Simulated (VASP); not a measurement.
Set up this calculation in VASP 6.6.1, as the native input.

| Quantity | Value |
| --- | --- |
| Task | single point |
| Functional | PBE |
| Potentials or basis | VASP PAW PBE potentials, release 64 (Co, H) |
| Cutoff | 520 eV |
| k mesh | 12 × 12 × 12 |
| Occupations | gaussian, width 0.1 eV |
| Spin | no spin polarisation |
| Dipole correction | no |
| Further INCAR settings | ALGO = Normal; EDIFF = 1e-07; NBANDS = 22 |

The structure of CoH3 lies in POSCAR:

```
CoH3
1.0
    4.3411731060      0.0000000000      0.0000000000
   -2.1705865530      3.7595661920      0.0000000000
    0.0000000000      0.0000000000      2.5675231980
Co H
2 6
Direct
    0.3333333333      0.6666666667      0.2500000000
    0.6666666667      0.3333333333      0.7500000000
    0.6131649196      0.6947538990      0.7500000000
    0.0815889794      0.3868350804      0.7500000000
    0.3052461010      0.9184110206      0.7500000000
    0.3868350804      0.3052461010      0.2500000000
    0.9184110206      0.6131649196      0.2500000000
    0.6947538990      0.0815889794      0.2500000000
```

One way to write it, as run:

INCAR

```
ALGO = Normal
EDIFF = 1E-7
ENCUT = 520
GGA = PE
ISIF = 2
ISMEAR = 0
LASPH = True
LCHARG = True
LELF = True
LREAL = False
LVHAR = True
LWAVE = False
NBANDS = 22
NELM = 100
PREC = Accurate
SIGMA = 0.1
```

KPOINTS

```
k-points
0
Gamma
  12 12 12
```

Potentials or basis: VASP PAW PBE potentials, release 64 (Co, H).

Command:

```bash
$ cat potpaw_PBE.64/Co/POTCAR potpaw_PBE.64/H/POTCAR > POTCAR
$ mpirun -np 1 vasp_std > vasp.out
```

Results of the run:

```json
{
 "Pressure": "-0.2 GPa",
 "Largest force": "0.006 eV/Å",
 "Band gap on the k mesh": "zero (bands 12 and 13 overlap by 2.02 eV)"
}
```

Caveat: the run has no spin polarisation.

It took 2.5 min on 1 thread of Intel(R) Xeon(R) Platinum 8259CL CPU @ 2.50GHz (Skylake/Cascade Lake), on a shared host, peak memory 0.26 GiB.
